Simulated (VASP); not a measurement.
Set up this calculation in VASP 6.6.1, as the native input.

```yaml
Task: single point
Functional: LDA
Potentials_or_basis: VASP PAW LDA potentials, release 64 (O, Mg, S)
Cutoff: 600 eV
k_mesh: 4 × 4 × 2
Occupations: gaussian, width 0.01 eV
Spin: no spin polarisation
Dipole_correction: no
Further_INCAR_settings: ALGO = Normal; EDIFF = 1e-06; NBANDS = 16
```

The structure of Mg2SO lies in POSCAR:

```
Mg2SO
1.0
    3.6748652521      0.0000000000      0.0000000000
    0.0000000000      3.6748652521      0.0000000000
    0.0000000000      0.0000000000      4.8839684028
O Mg S
1 2 1
Direct
    0.0000000000      0.0000000000      0.0000000000
    0.0000000000      0.5000000000      0.8113170196
    0.5000000000      0.0000000000      0.1886829804
    0.5000000000      0.5000000000      0.5000000000
```

These files were run (other wordings do the same):

INCAR

```
SYSTEM = Mg2SO
  ALGO = Normal
  EDIFF = 1E-6
  ENCUT = 600
  GGA = CA
  GGA_COMPAT = .FALSE.
  ISIF = 2
  ISMEAR = 0
  LASPH = .TRUE.
  LCHARG = .FALSE.
  LREAL = .FALSE.
  LWAVE = .FALSE.
  NBANDS = 16
  NELM = 120
  PREC = Accurate
  SIGMA = 0.01
```

KPOINTS

```
k-points
0
G
  4 4 2
  0 0 0
```

Potentials or basis: VASP PAW LDA potentials, release 64 (O, Mg, S).

The run is started by

```sh
$ cat potpaw_LDA.64/O/POTCAR potpaw_LDA.64/Mg/POTCAR potpaw_LDA.64/S/POTCAR > POTCAR
$ mpirun -np 1 vasp_std > vasp.out
```

It gave:

```json
{
  "Pressure": "-3.5 GPa",
  "Largest force": "0.021 eV/Å",
  "Band gap on the k mesh": "1.40 eV (least direct gap 1.56 eV)"
}
```

Caveat: the k points lie up to 0.64 Å⁻¹ apart.

It took 16 s on 1 thread of Intel(R) Xeon(R) Platinum 8488C (Sapphire Rapids), with other jobs on the host, peak memory 0.16 GiB.
